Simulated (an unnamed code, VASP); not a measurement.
One calculation of Te2W, two programs

```
Te W
1.0
     3.45001    0.00000    0.00000
    -1.72501    2.98780    0.00000
     0.00000    0.00000   21.84000
Te W
2 1
Direct
  0.66667 0.33333 0.34180
  0.66667 0.33333 0.50878
  0.33333 0.66667 0.42528
```

Alike in both runs: task single point; functional PBEsol; dispersion D3(BJ); k mesh 12 × 12 × 1; occupations gaussian, width 0.04 eV; no spin polarisation.

|  | VASP | unnamed code |
| --- | --- | --- |
| version | VASP 6.6.1 | unnamed code |
| potentials or method | VASP PAW PBE potentials, release 64 (Te, W_sv), cutoff 400 eV | scalar-relativistic, plane waves, PAW |
| valence electrons in the cell | 26 | 46 |

VASP gave:

* gap on the k mesh at the Fermi level (eV): 1.32
* least direct gap on the mesh (eV): 1.35
* rms of the force components (eV/Å): 0.023

Q: Which values does the unnamed code return?

A: gap on the k mesh at the Fermi level (eV): 1.32; least direct gap on the mesh (eV): 1.36; rms of the force components (eV/Å): 0.005.

VASP's potentials were made for PBE, not for PBEsol, and the unnamed code warns of the same on its side. VASP's potentials hold 26 valence electrons a cell and the unnamed code's 46, so a difference there can come from the potentials and not from the codes.

Neither program's run includes spin-orbit coupling.

How long it took:

- unnamed code: 7.7 s of wall time on 2 threads of an Arm Neoverse V2, started by `dft run input.yaml --threads 2 --pin off --max-ram 5120MiB --backend cpu --events-out ev --progress --plain --runs-dir out`.

Each time is that of a single run on a shared host, so it is rough. A time includes anything else that the run computed. The unnamed code was a development build.
